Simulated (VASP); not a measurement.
# H17O8F in VASP: single point with r2SCAN+D3(BJ)

Aim: the single point of H17O8F with r2SCAN+D3(BJ).

Everything below comes from runs of VASP 6.6.1. Logs are shortened: lines on timing, memory, paths and dates and some standing lists are left out, and cuts for length are marked.

## 1. The cell of the first run

The cell holds a disordered packing, 26 atoms: a = 6.495 Å, b = 6.495 Å, c = 6.495 Å, α = 90.00°, β = 90.00°, γ = 90.00°.

## 2. Single point, r2SCAN+D3(BJ)

POSCAR reads:

```
H17O8F
1.0
    6.4950650000      0.0000000000      0.0000000000
    0.0000000000      6.4950650000      0.0000000000
    0.0000000000      0.0000000000      6.4950650000
O H F
8 17 1
Direct
    0.8934629600      0.1383204017      0.3070792979
    0.2025999740      0.9326465555      0.1175507866
    0.2324842015      0.1496828746      0.6052749280
    0.7675057909      0.9023774204      0.8816847868
    0.5313726652      0.2294819220      1.1005894475
    0.6974833970      0.7704464851      0.4802723298
    0.2565178332      0.5345289077      0.8588366706
    0.3753311168      0.6053211169      0.3382260224
    0.7849652005      0.2215066362      0.2493123625
    0.8217469725      0.0158274013      0.3547154647
    0.0830784603      1.0025765716      0.1646942717
    0.1656334463      0.8874122122     -0.0197226664
    0.1061267285      0.1897902484      0.5264766403
    0.3248928225      0.0912231055      0.5023352345
    0.6875065915      1.0060407402      0.9523846182
    0.7314938342      0.8712152996      0.7365900110
    0.4706496394      0.3048930226      0.9860101477
    0.4037680916      0.1347792516      1.1109357643
    0.5729426880      0.7093693443      0.4122976444
    0.7949420060      0.6762980817      0.4338370748
    0.2157946071      0.4194107372      0.7725865715
    0.1376429643      0.5463532698      0.9544323267
    0.3071716757      0.6978990972      0.2443239598
    0.4170089137      0.5004568853      0.2408443949
    0.8438252735      0.7226871479      0.0214624488
    0.8944945124      0.6100477824      0.0968119642
```

INCAR.step1 reads:

```
SYSTEM = H17O8F
  PREC = Accurate
  ENCUT = 1110
  ISMEAR = -1
  SIGMA = 0.02
  LREAL = Auto
  LASPH = .TRUE.
  NELM = 120
  NBANDS = 55
  GGA = PE
  ALGO = Normal
  EDIFF = 1E-5
  LWAVE = .TRUE.
  LCHARG = .FALSE.
  GGA_COMPAT = .FALSE.
```

INCAR.step2 reads:

```
SYSTEM = H17O8F
  PREC = Accurate
  ENCUT = 1110
  EDIFF = 1E-6
  ISMEAR = -1
  SIGMA = 0.02
  LREAL = Auto
  LASPH = .TRUE.
  NELM = 120
  ALGO = Normal
  ISIF = 2
  LWAVE = .FALSE.
  LCHARG = .FALSE.
  METAGGA = R2SCAN
  LMIXTAU = .TRUE.
  IVDW = 12
  VDW_S6 = 1.0
  VDW_S8 = 0.78981345
  VDW_A1 = 0.49484001
  VDW_A2 = 5.73083694
  NBANDS = 55
  ISTART = 1
  GGA_COMPAT = .FALSE.
```

KPOINTS reads:

```
Automatic mesh
0
G
  1 1 1
  0 0 0
```

Potentials or basis: VASP PAW PBE potentials, release 64 (O_h, H_h, F_h).

Command:

```sh
$ cat potpaw_PBE.64/O_h/POTCAR potpaw_PBE.64/H_h/POTCAR potpaw_PBE.64/F_h/POTCAR > POTCAR
$ cp INCAR.step1 INCAR
$ mpirun -np 1 vasp_gam > vasp.out
$ cp INCAR.step2 INCAR
$ mpirun -np 1 vasp_gam > vasp.out
```

OUTCAR:

```text
SYSTEM = H17O8F
   PREC = Accurate
   ENCUT = 1110
   EDIFF = 1E-6
   ISMEAR = -1
   LREAL = Auto
   LASPH = .TRUE.
   NELM = 120
   ISIF = 2
   METAGGA = R2SCAN
   IVDW = 12
   ISTART = 1
 IVDW          = 12

 ion  position               nearest neighbor table
   1  0.893  0.138  0.307-   9 0.96  10 0.97
   2  0.203  0.933  0.118-  11 0.95  12 0.97
   3  0.232  0.150  0.605-  14 0.98  13 1.00
   4  0.768  0.902  0.882-  15 0.97  16 0.99
   5  0.531  0.229  0.101-  17 0.97  18 1.03
   6  0.697  0.770  0.480-  20 0.93  19 1.00
   7  0.257  0.535  0.859-  21 0.97  22 0.99
   8  0.375  0.605  0.338-  23 0.96  24 0.97
   9  0.785  0.222  0.249-   1 0.96
  10  0.822  0.016  0.355-   1 0.97
  11  0.083  0.003  0.165-   2 0.95
  12  0.166  0.887  0.980-   2 0.97
  13  0.106  0.190  0.526-   3 1.00
  14  0.325  0.091  0.502-   3 0.98
[... 10 lines left out ...]
  25  0.844  0.723  0.021-  26 0.94
  26  0.894  0.610  0.097-  25 0.94

  LATTYP: Found a simple cubic cell.
 ALAT       =     6.4950650000

  Lattice vectors:

 A1 = (   6.4950650000,   0.0000000000,   0.0000000000)
 A2 = (   0.0000000000,   6.4950650000,   0.0000000000)
 A3 = (   0.0000000000,   0.0000000000,   6.4950650000)

Analysis of symmetry for initial positions (statically):
=====================================================================
 Subroutine PRICEL returns:
 Original cell was already a primitive cell.

 Routine SETGRP: Setting up the symmetry group for a
 simple cubic supercell.

 Subroutine GETGRP returns: Found  1 space group operations
 (whereof  1 operations were pure point group operations)
 out of a pool of 48 trial point group operations.

The static configuration has the point symmetry C_1 .

Analysis of symmetry for dynamics (positions and initial velocities):
=====================================================================
 Subroutine PRICEL returns:
 Original cell was already a primitive cell.

 Routine SETGRP: Setting up the symmetry group for a
 simple cubic supercell.

 Subroutine GETGRP returns: Found  1 space group operations
 (whereof  1 operations were pure point group operations)
 out of a pool of 48 trial point group operations.

The dynamic configuration has the point symmetry C_1 .

 Subroutine INISYM returns: Found  1 space group operations
 (whereof  1 operations are pure point group operations),
 and found     1 'primitive' translations

----------------------------------------------------------------------------------------

                                     Primitive cell

  volume of cell :     274.0000

  direct lattice vectors                    reciprocal lattice vectors
     6.495065000  0.000000000  0.000000000     0.153963047  0.000000000  0.000000000
     0.000000000  6.495065000  0.000000000     0.000000000  0.153963047  0.000000000
     0.000000000  0.000000000  6.495065000     0.000000000  0.000000000  0.153963047

  length of vectors
     6.495065000  6.495065000  6.495065000     0.153963047  0.153963047  0.153963047

  position of ions in fractional coordinates (direct lattice)
     0.893462960  0.138320402  0.307079298
     0.202599974  0.932646555  0.117550787
     0.232484202  0.149682875  0.605274928
     0.767505791  0.902377420  0.881684787
     0.531372665  0.229481922  0.100589447
     0.697483397  0.770446485  0.480272330
[... 18 lines left out ...]
     0.843825274  0.722687148  0.021462449
     0.894494512  0.610047782  0.096811964

  ion indices of the primitive-cell ions
   primitive index   ion index
                 1           1
                 2           2
                 3           3
                 4           4
                 5           5
                 6           6
[... 18 lines left out ...]
                25          25
                26          26

----------------------------------------------------------------------------------------

 KPOINTS: Automatic mesh

Automatic generation of k-mesh.
 Grid dimensions read from file:
 generate k-points for:    1    1    1

 Generating k-lattice:

  Cartesian coordinates                     Fractional coordinates (reciprocal lattice)
     0.153963047  0.000000000  0.000000000     1.000000000  0.000000000  0.000000000
     0.000000000  0.153963047  0.000000000     0.000000000  1.000000000  0.000000000
     0.000000000  0.000000000  0.153963047     0.000000000  0.000000000  1.000000000

  Length of vectors
     0.153963047  0.153963047  0.153963047

  Shift w.r.t. Gamma in fractional coordinates (k-lattice)
     0.000000000  0.000000000  0.000000000

 Subroutine IBZKPT returns following result:
 ===========================================

 Found      1 irreducible k-points:

 Following reciprocal coordinates:
            Coordinates               Weight
  0.000000  0.000000  0.000000      1.000000
   k-points           NKPTS =      1   k-points in BZ     NKDIM =      1   number of bands    NBANDS=     55
   number of dos      NEDOS =    301   number of ions     NIONS =     26
   total plane-waves  NPLWV = 373248
   dimension x,y,z NGX =    72 NGY =   72 NGZ =   72
   dimension x,y,z NGXF=   144 NGYF=  144 NGZF=  144
   ions per type =               8  17   1
   NGX,Y,Z   is equivalent  to a cutoff of  18.43, 18.43, 18.43 a.u.
   NGXF,Y,Z  is equivalent  to a cutoff of  36.86, 36.86, 36.86 a.u.
 SYSTEM =  H17O8F
   PREC   = accura    normal or accurate (medium, high low for compatibility)
   ISTART =      1    job   : 0-new  1-cont  2-samecut
   ICHARG =      0    charge: 1-file 2-atom 10-const
   ISPIN  =      1    spin polarized calculation?
   LNONCOLLINEAR =      F non collinear calculations
   LSORBIT =      F    spin-orbit coupling
   LASPH  =      T    aspherical Exc in radial PAW
   ENCUT  = 1110.0 eV  81.58 Ry    9.03 a.u.  17.64 17.64 17.64*2*pi/ulx,y,z
   NELM   =    120;   NELMIN=  2; NELMDL=  0     # of ELM steps
   EDIFF  = 0.1E-05   stopping-criterion for ELM
   LREAL  =      T    real-space projection
   EDIFFG = 0.1E-04   stopping-criterion for IOM
   NSW    =      0    number of steps for IOM
[... 5 lines left out ...]
   TEBEG  =    0.0;   TEEND  =   0.0 temperature during run
   PSTRESS=    0.0 pullay stress
   NELECT =      72.0000    total number of electrons
   NUPDOWN=      -1.0000    fix difference up-down
   EMIN   =  10.00;   EMAX   =-10.00  energy-range for DOS
   EFERMI =   0.00;   METHOD = LEGACY
   ISMEAR =    -1;   SIGMA  =   0.02  broadening in eV -4-tet -1-fermi 0-gaus
   EFERMI_NEDOS =   21; number of points for ismear=-14 and -15
   IALGO  =     38    algorithm
   IMIX   =      4    mixing-type and parameters
     AMIX     =   0.40;   BMIX     =  1.00
     AMIX_MAG =   1.60;   BMIX_MAG =  1.00
  volume/ion in A,a.u.               =      10.54        71.12
  Fermi-wavevector in a.u.,A,eV,Ry     =   1.048581  1.981532 14.959919  1.099523
  Thomas-Fermi vector in A             =   2.183509
   LORBIT       =      0    0 simple, 1 ext, 2 COOP (PROOUT), +10 PAW based schemes
   METAGGA = R2SCAN    functional components
   LHFCALC =     F    Hartree Fock is set to
   AEXX    =    0.0000 exact exchange contribution
   IVDW    =    12    specifies the selected vdW correction
   LEPSILON=     F    determine dielectric tensor
   LRPA    =     F    only Hartree local field effects (RPA)
 non-spin polarized calculation
  energy-cutoff  :     1110.00
  volume of cell :      274.00
 maximum number of plane-waves:     11492
 NGX is ok and might be reduce to    70

 number of electron      72.0000002 magnetization

 Free energy of the ion-electron system (eV)
  ---------------------------------------------------
  ext. energy  EPLUGINS =         0.00000000
  ---------------------------------------------------
  free energy    TOTEN  =      -136.43322624 eV

  energy without entropy =     -136.43322624  energy(sigma->0) =     -136.43322624

 E-fermi :  -3.7106     XC(G=0):  -6.8786

 val. band max:       -4.2721820228   @ k =   0.0000   0.0000   0.0000
 cond. band min:       1.3525208260   @ k =   0.0000   0.0000   0.0000
 fundamental gap:      5.6247028488
 Fermi energy:        -3.7105728400

 k-point     1 :       0.0000    0.0000    0.0000
  band No.  band energies     occupation
      1     -28.1019      2.00000
      2     -24.3056      2.00000
      3     -23.9068      2.00000
      4     -23.7814      2.00000
      5     -23.6982      2.00000
      6     -23.4192      2.00000
[... 40 lines left out ...]
     47       7.3730      0.00000
     48       7.5803      0.00000
 [bands above 48 left out]

------------------------ aborting loop because EDIFF is reached ----------------------------------------

 Edisp (eV)   -0.40506

 E8    (eV) :    -0.0579

  FORCE on cell =-STRESS in cart. coord.  units (eV):
  Direction    XX          YY          ZZ          XY          YZ          ZX
  --------------------------------------------------------------------------------------
  -------------------------------------------------------------------------------------
  Total      -0.67187     0.29347    -2.17453    -2.05314    -1.09247    -0.21400
  in kB      -3.92865     1.71600   -12.71525   -12.00543    -6.38807    -1.25134
  external pressure =       -4.98 kB  Pullay stress =        0.00 kB

 VOLUME and BASIS-vectors are now :
 -----------------------------------------------------------------------------
  energy-cutoff  :     1110.00
  volume of cell :      274.00
      direct lattice vectors                 reciprocal lattice vectors
     6.495065000  0.000000000  0.000000000     0.153963047  0.000000000  0.000000000
     0.000000000  6.495065000  0.000000000     0.000000000  0.153963047  0.000000000
     0.000000000  0.000000000  6.495065000     0.000000000  0.000000000  0.153963047

 POSITION                                       TOTAL-FORCE (eV/Angst)
 -----------------------------------------------------------------------------------
      5.80310      0.89840      1.99450         0.234144     -0.128440      0.272610
      1.31590      6.05760      0.76350         1.277663     -0.519455     -0.814493
      1.51000      0.97220      3.93130        -0.811635      0.263682     -0.818104
      4.98500      5.86100      5.72660         0.725181     -0.585013     -0.022102
      3.45130      1.49050      0.65333        -2.552829     -1.181585     -0.553380
      4.53020      5.00410      3.11940        -0.812624      1.279762      0.335010
[... 18 lines left out ...]
      5.48070      4.69390      0.13940        -0.806618      1.253816     -1.096282
      5.80980      3.96230      0.62880         0.566044     -1.305612      0.902143
 -----------------------------------------------------------------------------------
    total drift:                                0.003838      0.000615      0.009169

  FREE ENERGIE OF THE ION-ELECTRON SYSTEM (eV)
  ---------------------------------------------------
  free  energy   TOTEN  =      -136.8382894378 eV

  energy  without entropy=     -136.8382894378  energy(sigma->0) =     -136.83828944
```

Run time: 6.7 min. Hardware: 1 thread of Intel Xeon Platinum 8259CL at 2.50GHz (Skylake/Cascade Lake), shared host; peak memory 0.8 GiB.

Results:

* Free energy: -136.8383 eV
* Pressure: -0.5 GPa
* Largest force: 2.867 eV/Å
* Dispersion energy per atom: -0.016 eV

Forces in eV/Å, atoms in the order of the input:
```
O    0.234 -0.128  0.273
O    1.278 -0.519 -0.814
O   -0.812  0.264 -0.818
O    0.725 -0.585 -0.022
O   -2.553 -1.182 -0.553
O   -0.813  1.280  0.335
O   -1.029 -0.303  0.949
O   -0.040 -0.527 -0.609
H   -0.083  0.136 -0.256
H   -0.172 -0.196  0.284
H   -1.199  0.806  0.608
H    0.251  0.138 -0.019
H    1.162 -0.600  0.427
H   -0.478  0.334  0.444
H   -0.321  0.182 -0.557
H   -0.328  0.263  0.690
H    0.631  0.744 -0.185
H    1.591  0.376  0.477
H   -0.455  0.281  0.469
H    1.774 -1.058 -0.429
H    0.328  0.104 -0.239
H    0.782 -0.092 -0.639
H   -0.462  0.819  0.064
H    0.229 -0.485  0.316
H   -0.807  1.254 -1.096
F    0.566 -1.306  0.902
```

Stress tensor (GPa, compression positive):
```
-0.39 -1.20 -0.13
-1.20  0.17 -0.64
-0.13 -0.64 -1.27
```

Caveat: the k points lie up to 0.97 Å⁻¹ apart, too coarse for converged energies, forces and pressures; the PAW data sets were made with another functional, which shifts forces and pressure a little.
